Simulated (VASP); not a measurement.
Runs of VASP 6.6.1 on InGaP2. The structure is that of space group P-4m2 (No. 115), or close to it. The cells are those of the table. 

| task | cell | k mesh | cutoff (eV) | smearing | gap on the mesh (eV) | pressure (GPa) | relaxed volume (Å³/atom) | largest force (eV/Å) |
| --- | --- | --- | --- | --- | --- | --- | --- | --- |
| relaxation of cell and atoms | relaxed from a = 4.062, b = 4.062, c = 5.709 Å, 4 atoms | 8 × 8 × 6 | 600 | gaussian 0.02 eV | 0.75 | 0.0 | 23.56 | 0.01 |
| relaxation of cell and atoms | relaxed from a = 3.904, b = 3.904, c = 5.521 Å, 4 atoms | 4 × 4 × 4 | 600 | gaussian 0.1 eV | 0.74 | -0.1 | 23.61 | 0.02 |
| single point | a = 4.042, b = 4.042, c = 5.766 Å, 4 atoms | 8 × 8 × 6 | 520 | gaussian 0.02 eV | 0.75 | 0.0 | - | 0.01 |
| single point | a = 4.062, b = 4.062, c = 5.709 Å, 4 atoms | 4 × 4 × 4 | 520 | gaussian 0.1 eV | (a) | (b) | - | (c) |
| single point | a = 3.904, b = 3.904, c = 5.521 Å, 4 atoms | 4 × 4 × 4 | 520 | gaussian 0.1 eV | 1.29 | 11.2 | - | 1.99 |

Alike in all rows: level PBE; potentials or basis VASP PAW PBE potentials, release 64 (In_d, Ga_d, P); no spin polarisation.

Question: Estimate the missing entries.

Answer: (a) 0.76; (b) 0.1; (c) 0.04.

Caveats: spin-orbit coupling is left out, which moves the levels of the heavy elements; forces of over 1 eV/Å act on the atoms, so gaps and moduli don't describe the material at rest (some runs).

A k mesh can miss the band edges, and the runs leave out spin-orbit coupling on Ga, In.

Wall times with 4 atoms in the input: PBE single point (3 runs), 21 to 76 s each; PBE cell relaxation (2 runs), 1.8 to 2.7 min each. They ran on one MPI rank of Intel Xeon 6975P-C (Granite Rapids). Launch command: `mpirun -np 1 vasp_std > vasp.out`. The times give a sense of scale, and aren't a controlled comparison. The hosts were shared with other jobs.
